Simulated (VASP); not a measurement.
# SiC18F2 in VASP: single point with PBEsol

Aim: the single point of SiC18F2 with PBEsol.

Program: VASP 6.6.1. These are calculated values, not measurements. Logs are shortened: lines on timing, memory, paths and dates and some standing lists are left out, and cuts for length are marked.

### Step 1. The cell of the first run

The cell holds a slab with vacuum, 21 atoms: a = 7.398 Å, b = 7.398 Å, c = 11.000 Å, α = 90.00°, β = 90.00°, γ = 120.00°.

### Step 2. Single point, PBEsol

Contents of INCAR:

```
ALGO = Normal ; EDIFF = 1E-6
ENCUT = 520 ; GGA = PS
GGA_COMPAT = False ; ISIF = 2
ISMEAR = 0 ; LASPH = True
LCHARG = False ; LREAL = False
LWAVE = False ; NBANDS = 61
NELM = 120 ; NELMDL = -8
PREC = Accurate ; SIGMA = 0.05
```

Contents of KPOINTS:

```
k-points
0
Gamma
  2 2 1
```

Contents of POSCAR:

```
SiC18F2
1.0
    7.3980000000      0.0000000000      0.0000000000
   -3.6990000000      6.4068560000      0.0000000000
    0.0000000000      0.0000000000     11.0000000000
C Si F
18 1 2
Direct
   -0.0026461812     -0.0000796022      0.0766637273
    0.2180828909      0.1105242571      0.0769221818
   -0.0046627871      0.3329853207      0.0764657273
    0.2201456813      0.4453838201      0.0763943636
   -0.0028290275      0.6682154242      0.0767057273
    0.2182505423      0.7785175755      0.0769249091
    0.3289092284     -0.0002210132      0.0778212727
    0.5539399846      0.1122844028      0.0767499091
    0.3307381741      0.3352489895      0.0764544545
    0.5517341798      0.4457000438      0.0766045455
    0.3309090086      0.6664416993      0.0764147273
    0.5515542530      0.7768192386      0.0765715455
    0.6640294493      0.0016796070      0.0766295455
    0.8849967415      0.1123416852      0.0764871818
    0.6642129710      0.3333129385      0.0766408182
    0.8848325386      0.4434393406      0.0765043636
    0.6620105754      0.6663315049      0.0766295455
    0.8868253509      0.7787323455      0.0767764545
    0.2575493852     -0.0380250469      0.3480238182
    0.4152893389     -0.1290225658      0.3612080909
    0.4223991328      0.2093505769      0.3607709091
```

Potentials or basis: VASP PAW PBE potentials, release 64 (C, Si, F).

The run is started by

```console
> cat potpaw_PBE.64/C/POTCAR potpaw_PBE.64/Si/POTCAR potpaw_PBE.64/F/POTCAR > POTCAR
> mpirun -np 1 vasp_std > vasp.out
```

OUTCAR:

```text
EDIFF = 1E-6
   ENCUT = 520
   GGA = PS
   ISIF = 2
   ISMEAR = 0
   LASPH = True
   LREAL = False
   NELM = 120
   NELMDL = -8
   PREC = Accurate

 ion  position               nearest neighbor table
   1  0.997  1.000  0.077-   2 1.41  18 1.42  14 1.44
   2  0.218  0.111  0.077-   1 1.41   7 1.42   9 1.44
   3  0.995  0.333  0.076-  14 1.41  16 1.42   4 1.44
   4  0.220  0.445  0.076-   9 1.41  11 1.42   3 1.44
   5  0.997  0.668  0.077-  18 1.42   6 1.42  16 1.44
   6  0.218  0.779  0.077-   5 1.42   7 1.42  11 1.44
[... 10 lines left out ...]
  17  0.662  0.666  0.077-  10 1.41  12 1.42  18 1.44
  18  0.887  0.779  0.077-   5 1.42   1 1.42  17 1.44
  19  0.258  0.962  0.348-  20 1.62  21 1.62
  20  0.415  0.871  0.361-  19 1.62
  21  0.422  0.209  0.361-  19 1.62

  LATTYP: Found a hexagonal cell.
 ALAT       =     7.3980000000
 C/A-ratio  =     1.4868883482

  Lattice vectors:

 A1 = (   7.3980000000,   0.0000000000,   0.0000000000)
 A2 = (  -3.6990000000,   6.4068560000,   0.0000000000)
 A3 = (   0.0000000000,   0.0000000000,  11.0000000000)

Analysis of symmetry for initial positions (statically):
=====================================================================
 Subroutine PRICEL returns:
 Original cell was already a primitive cell.

 Routine SETGRP: Setting up the symmetry group for a
 hexagonal supercell.

 Subroutine GETGRP returns: Found  1 space group operations
 (whereof  1 operations were pure point group operations)
 out of a pool of 24 trial point group operations.

The static configuration has the point symmetry C_1 .

Analysis of symmetry for dynamics (positions and initial velocities):
=====================================================================
 Subroutine PRICEL returns:
 Original cell was already a primitive cell.

 Routine SETGRP: Setting up the symmetry group for a
 hexagonal supercell.

 Subroutine GETGRP returns: Found  1 space group operations
 (whereof  1 operations were pure point group operations)
 out of a pool of 24 trial point group operations.

The dynamic configuration has the point symmetry C_1 .

 Subroutine INISYM returns: Found  1 space group operations
 (whereof  1 operations are pure point group operations),
 and found     1 'primitive' translations

----------------------------------------------------------------------------------------

                                     Primitive cell

  volume of cell :     521.3771

  direct lattice vectors                    reciprocal lattice vectors
     7.398000000  0.000000000  0.000000000     0.135171668  0.078041398  0.000000000
    -3.699000000  6.406856000  0.000000000     0.000000000  0.156082796  0.000000000
     0.000000000  0.000000000 11.000000000     0.000000000  0.000000000  0.090909091

  length of vectors
     7.398000000  7.398000054 11.000000000     0.156082797  0.156082796  0.090909091

  position of ions in fractional coordinates (direct lattice)
     0.997353819  0.999920398  0.076663727
     0.218082891  0.110524257  0.076922182
     0.995337213  0.332985321  0.076465727
     0.220145681  0.445383820  0.076394364
     0.997170973  0.668215424  0.076705727
     0.218250542  0.778517575  0.076924909
[... 13 lines left out ...]
     0.415289339  0.870977434  0.361208091
     0.422399133  0.209350577  0.360770909

  ion indices of the primitive-cell ions
   primitive index   ion index
                 1           1
                 2           2
                 3           3
                 4           4
                 5           5
                 6           6
[... 13 lines left out ...]
                20          20
                21          21

----------------------------------------------------------------------------------------

 KPOINTS: k-points

Automatic generation of k-mesh.
 Grid dimensions read from file:
 generate k-points for:    2    2    1

 Generating k-lattice:

  Cartesian coordinates                     Fractional coordinates (reciprocal lattice)
     0.067585834  0.039020699  0.000000000     0.500000000 -0.000000000  0.000000000
     0.000000000  0.078041398  0.000000000     0.000000000  0.500000000  0.000000000
     0.000000000  0.000000000  0.090909091     0.000000000  0.000000000  1.000000000

  Length of vectors
     0.078041399  0.078041398  0.090909091

  Shift w.r.t. Gamma in fractional coordinates (k-lattice)
     0.000000000  0.000000000  0.000000000

 Subroutine IBZKPT returns following result:
 ===========================================

 Found      4 irreducible k-points:

 Following reciprocal coordinates:
            Coordinates               Weight
  0.000000  0.000000  0.000000      1.000000
  0.500000 -0.000000  0.000000      1.000000
  0.000000  0.500000  0.000000      1.000000
  0.500000  0.500000  0.000000      1.000000
   k-points           NKPTS =      4   k-points in BZ     NKDIM =      4   number of bands    NBANDS=     61
   number of dos      NEDOS =    301   number of ions     NIONS =     21
   total plane-waves  NPLWV = 263424
   dimension x,y,z NGX =    56 NGY =   56 NGZ =   84
   dimension x,y,z NGXF=   112 NGYF=  112 NGZF=  168
   ions per type =              18   1   2
   NGX,Y,Z   is equivalent  to a cutoff of  12.58, 12.58, 12.70 a.u.
   NGXF,Y,Z  is equivalent  to a cutoff of  25.17, 25.17, 25.39 a.u.
 SYSTEM =  unknown system
   PREC   = accura    normal or accurate (medium, high low for compatibility)
   ISTART =      0    job   : 0-new  1-cont  2-samecut
   ICHARG =      2    charge: 1-file 2-atom 10-const
   ISPIN  =      1    spin polarized calculation?
   LNONCOLLINEAR =      F non collinear calculations
   LSORBIT =      F    spin-orbit coupling
   LASPH  =      T    aspherical Exc in radial PAW
   ENCUT  =  520.0 eV  38.22 Ry    6.18 a.u.  13.76 13.76 20.45*2*pi/ulx,y,z
   NELM   =    120;   NELMIN=  2; NELMDL= -8     # of ELM steps
   EDIFF  = 0.1E-05   stopping-criterion for ELM
   LREAL  =      F    real-space projection
   EDIFFG = 0.1E-04   stopping-criterion for IOM
   NSW    =      0    number of steps for IOM
[... 5 lines left out ...]
   TEBEG  =    0.0;   TEEND  =   0.0 temperature during run
   PSTRESS=    0.0 pullay stress
   NELECT =      90.0000    total number of electrons
   NUPDOWN=      -1.0000    fix difference up-down
   EMIN   =  10.00;   EMAX   =-10.00  energy-range for DOS
   EFERMI =   0.00;   METHOD = LEGACY
   ISMEAR =     0;   SIGMA  =   0.05  broadening in eV -4-tet -1-fermi 0-gaus
   EFERMI_NEDOS =   21; number of points for ismear=-14 and -15
   IALGO  =     38    algorithm
   IMIX   =      4    mixing-type and parameters
     AMIX     =   0.40;   BMIX     =  1.00
     AMIX_MAG =   1.60;   BMIX_MAG =  1.00
  volume/ion in A,a.u.               =      24.83       167.54
  Fermi-wavevector in a.u.,A,eV,Ry     =   0.911531  1.722545 11.304940  0.830890
  Thomas-Fermi vector in A             =   2.035822
   LORBIT       =      0    0 simple, 1 ext, 2 COOP (PROOUT), +10 PAW based schemes
   GGA     = PS    functional components
   LHFCALC =     F    Hartree Fock is set to
   AEXX    =    0.0000 exact exchange contribution
   IVDW    =     0    specifies the selected vdW correction
   LEPSILON=     F    determine dielectric tensor
   LRPA    =     F    only Hartree local field effects (RPA)
 non-spin polarized calculation
 Gauss-broadening in eV      SIGMA  =   0.05
  energy-cutoff  :      520.00
  volume of cell :      521.38
 maximum number of plane-waves:     14099
 NGX is ok and might be reduce to    56
   NGX = 27   NGY = 27   NGZ = 41

 number of electron      90.0000000 magnetization

 Free energy of the ion-electron system (eV)
  ---------------------------------------------------
  ext. energy  EPLUGINS =         0.00000000
  ---------------------------------------------------
  free energy    TOTEN  =      -188.89326376 eV

  energy without entropy =     -188.89284724  energy(sigma->0) =     -188.89305550

 E-fermi :  -1.2402     XC(G=0):  -4.9028

 val. band max:       -1.3344568765   @ k =   0.0000   0.0000   0.0000
 cond. band min:      -1.1458333338   @ k =   0.0000   0.0000   0.0000
 fundamental gap:      0.1886235427
 Fermi energy:        -1.2402213832

 k-point     1 :       0.0000    0.0000    0.0000
  band No.  band energies     occupation
      1     -26.4717      2.00000
      2     -25.9083      2.00000
      3     -20.7112      2.00000
      4     -18.2319      2.00000
      5     -18.1861      2.00000
      6     -18.1052      2.00000
[... 49 lines left out ...]
     56       3.8027      0.00000
     57       4.0149      0.00000

 k-point     2 :       0.5000   -0.0000    0.0000
  band No.  band energies     occupation
      1     -26.4716      2.00000
      2     -25.9082      2.00000
      3     -20.0759      2.00000
      4     -20.0376      2.00000
      5     -18.8087      2.00000
      6     -18.7154      2.00000
[... 49 lines left out ...]
     56       4.6466      0.00000
     57       4.9476      0.00000

 k-point     3 :       0.0000    0.5000    0.0000
  band No.  band energies     occupation
      1     -26.4716      2.00000
      2     -25.9083      2.00000
      3     -20.0743      2.00000
      4     -20.0393      2.00000
      5     -18.8038      2.00000
      6     -18.7206      2.00000
[... 49 lines left out ...]
     56       4.7773      0.00000
     57       4.9558      0.00000

 k-point     4 :       0.5000    0.5000    0.0000
  band No.  band energies     occupation
      1     -26.4716      2.00000
      2     -25.9083      2.00000
      3     -20.0741      2.00000
      4     -20.0395      2.00000
      5     -18.8046      2.00000
      6     -18.7197      2.00000
[... 49 lines left out ...]
     56       4.7774      0.00000
     57       4.9543      0.00000
 [bands above 57 left out]

------------------------ aborting loop because EDIFF is reached ----------------------------------------

  FORCE on cell =-STRESS in cart. coord.  units (eV):
  Direction    XX          YY          ZZ          XY          YZ          ZX
  --------------------------------------------------------------------------------------
  -------------------------------------------------------------------------------------
  Total       -1.7824140     -1.5899709     -0.1947294     -0.1843818      0.0235733      0.0373643
  in kB       -5.4773084     -4.8859362     -0.5983981     -0.5666001      0.0724400      0.1148195
  external PRESSURE =      -3.6538809 kB  Pullay stress =       0.0000000 kB

 VOLUME and BASIS-vectors are now :
 -----------------------------------------------------------------------------
  energy-cutoff  :      520.00
  volume of cell :      521.38
      direct lattice vectors                 reciprocal lattice vectors
     7.398000000  0.000000000  0.000000000     0.135171668  0.078041398  0.000000000
    -3.699000000  6.406856000  0.000000000     0.000000000  0.156082796  0.000000000
     0.000000000  0.000000000 11.000000000     0.000000000  0.000000000  0.090909091

 POSITION                                       TOTAL-FORCE (eV/Angst)
 -----------------------------------------------------------------------------------
      3.67972      6.40635      0.84330        -0.006460      0.000582      0.002696
      1.20455      0.70811      0.84614         0.008162      0.005384      0.000586
      6.13179      2.13339      0.84112         0.001310      0.004413     -0.000528
     -0.01884      2.85351      0.84034        -0.005427      0.000324     -0.000529
      4.90534      4.28116      0.84376         0.003361     -0.007048     -0.002012
     -1.26512      4.98785      0.84617         0.001366     -0.004137      0.002451
[... 13 lines left out ...]
     -0.14943      5.58023      3.97329         0.213505     -0.090892      0.022190
      2.35052      1.34128      3.96848         0.031363      0.209270      0.021131
 -----------------------------------------------------------------------------------
    total drift:                                0.000145     -0.000569     -0.001518

  FREE ENERGIE OF THE ION-ELECTRON SYSTEM (eV)
  ---------------------------------------------------
  free  energy   TOTEN  =      -188.8932637632 eV

  energy  without entropy=     -188.8928472433  energy(sigma->0) =     -188.89305550
```

Run time: 8.2 min. Hardware: 1 thread of Intel Xeon 8259CL, shared host; peak memory 0.62 GiB.

Results:

* Free energy: -188.8933 eV
* Largest force: 0.274 eV/Å
* Band gap on the k mesh: 0.19 eV

Forces in eV/Å, atoms in the order of the input:
```
C   -0.006  0.001  0.003
C    0.008  0.005  0.001
C    0.001  0.004 -0.001
C   -0.005  0.000 -0.001
C    0.003 -0.007 -0.002
C    0.001 -0.004  0.002
C    0.001  0.007 -0.002
C   -0.007  0.000  0.001
C    0.007 -0.004  0.000
C   -0.001 -0.005  0.000
C   -0.004  0.000  0.000
C    0.005  0.004  0.001
C    0.005 -0.004 -0.002
C   -0.001 -0.004  0.000
C   -0.007  0.000 -0.001
C    0.004  0.006  0.001
C    0.001  0.003  0.000
C   -0.007 -0.003 -0.001
Si  -0.244 -0.116 -0.043
F    0.214 -0.091  0.022
F    0.031  0.209  0.021
```

Caveat: the k points lie up to 0.49 Å⁻¹ apart; there is no dipole correction, which matters where the two faces differ; semilocal functionals underestimate gaps, and a narrow one can read as zero; the PAW data sets were made with another functional, which shifts forces and pressure a little.
